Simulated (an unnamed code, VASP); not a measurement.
## One calculation of LaPPd3, two programs

```
La Pd P
1.0
    -4.48713    4.48713    4.48713
     4.48713   -4.48713    4.48713
     4.48713    4.48713   -4.48713
La Pd P
4 12 4
Direct
  0.00000 0.00000 0.00000
  0.00000 0.50000 0.50000
  0.50000 0.00000 0.50000
  0.50000 0.50000 0.00000
  0.31810 0.31810 0.54111
  0.68190 0.22300 0.00000
  0.77700 0.77700 0.45889
  0.22300 0.68190 0.00000
  0.54111 0.31810 0.31810
  0.00000 0.68190 0.22300
  0.45889 0.77700 0.77700
  0.00000 0.22300 0.68190
  0.31810 0.54111 0.31810
  0.22300 0.00000 0.68190
  0.77700 0.45889 0.77700
  0.68190 0.00000 0.22300
  0.62165 0.62165 0.62165
  0.37835 0.00000 0.00000
  0.00000 0.00000 0.37835
  0.00000 0.37835 0.00000
```

Alike in both runs: functional PBEsol; k mesh 6 × 6 × 6; occupations gaussian, width 0.1 eV; no spin polarisation.

The unnamed code relaxed the structure, and its values are those at the end. VASP's run is a single point on that final structure, the one shown.

```csv
,VASP,unnamed code
version,VASP 6.6.1,unnamed code
potentials or method,"VASP PAW PBE potentials, release 64 (La, Pd, P)","scalar-relativistic, plane waves, PAW"
plane-wave cutoff (eV),520,420
valence electrons in the cell,184,280
```

The unnamed code gave:

- gap on the k mesh at the Fermi level (eV): none
- pressure (GPa): 0.0
- rms of the force components (eV/Å): 0.002

**Question.** What did VASP give for the same quantities?

**Answer.** gap on the k mesh at the Fermi level (eV): none; pressure (GPa): 0.0; rms of the force components (eV/Å): 0.004.

VASP's potentials were made for PBE, not for PBEsol. A gap of «none» marks a metal or a gap that the smearing closes. VASP's potentials hold 184 valence electrons a cell and the unnamed code's 280, so a difference there can come from the potentials and not from the codes.

Neither program's run includes spin-orbit coupling.

Cost of the runs:

|  | unnamed code | VASP |
| --- | --- | --- |
| wall time | 247 s | not given |
| run on | 8 threads | 1 core |
| processor | Intel Xeon at 2.5 GHz (Skylake/Cascade Lake) | Intel Xeon Platinum 8259CL (Skylake/Cascade Lake) |
| launch command | `dft run input.yaml --threads 8 --pin off --max-ram 22528MiB --backend cpu --events-out ev --progress --plain --runs-dir out` | `mpirun -np 1 vasp_std > vasp.out` |

Each run was timed once on a host shared with other jobs, which can slow it. The unnamed code's time covers its whole relaxation, of 8 steps. The unnamed code was a development build.
